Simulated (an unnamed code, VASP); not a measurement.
## GaP: VASP beside the unnamed code

File INCAR:

```
  ALGO = Normal
  EDIFF = 1E-6
  ENCUT = 500
  GGA_COMPAT = F
  ISIF = 2
  ISMEAR = 0
  LASPH = T
  LCHARG = F
  LREAL = F
  LWAVE = F
  NBANDS = 16
  NELM = 120
  PREC = Accurate
  SIGMA = 0.01
```

The input KPOINTS:

```
k-points
0
Gamma
  8 8 8
```

File POSCAR:

```
GaP
1.0
    0.0000000000      2.7135026191      2.7135026191
    2.7135026191      0.0000000000      2.7135026191
    2.7135026191      2.7135026191      0.0000000000
Ga P
1 1
Direct
    0.0000000000      0.0000000000      0.0000000000
    0.7500000000      0.7500000000      0.7500000000
```

Input for the unnamed code:

```yaml
crystal:
  lattice:
    - [0.0, 2.7135026191, 2.7135026191]
    - [2.7135026191, 0.0, 2.7135026191]
    - [2.7135026191, 2.7135026191, 0.0]
  atoms:
    - { symbol: Ga, position: [0.0, 0.0, 0.0] }
    - { symbol: P, position: [0.75, 0.75, 0.75] }
basis:
  ecutwfc: 420
kpoints:
  mp_grid: { grid: [8, 8, 8] }
hamiltonian:
  xc: lda
scf:
  occupations: { method: fixed }
  eigensolver: { kind: davidson }
output:
  forces: true
  eigenvalues: true
  stress: true
```

Alike in both runs: task single point; functional LDA; k mesh 8 × 8 × 8; no spin polarisation.

|  | VASP | unnamed code |
| --- | --- | --- |
| version | VASP 6.6.1 | unnamed code |
| potentials or method | VASP PAW LDA potentials, release 64 (Ga_d, P) | scalar-relativistic, plane waves, PAW |
| plane-wave cutoff (eV) | 500 | 420 |
| occupations | gaussian, width 0.01 eV | fixed |
| valence electrons in the cell | 18 | 18 |

```tsv
	VASP	unnamed code	unnamed code less VASP
gap on the k mesh at the Fermi level (eV)	1.47	1.47	+0.001
pressure (GPa)	-1.6	-1.7	-0.07
```

LDA's correlation is that of Perdew and Zunger in VASP and of Perdew and Wang (1992) in the unnamed code.

Cost of the runs:

|  | VASP | unnamed code |
| --- | --- | --- |
| wall time | not given | 2.7 s |
| run on | 1 core | 1 thread |
| processor | Intel Xeon 8259CL | Arm Neoverse V1 |
| launch command | `mpirun -np 1 vasp_std > vasp.out` | `dft run input.yaml --threads 1 --pin off --max-ram 3072MiB --backend cpu --events-out ev --progress --plain --runs-dir out` |

Each time is that of a single run on a shared host, so it is rough. A time includes anything else that the run computed. The unnamed code was a development build.
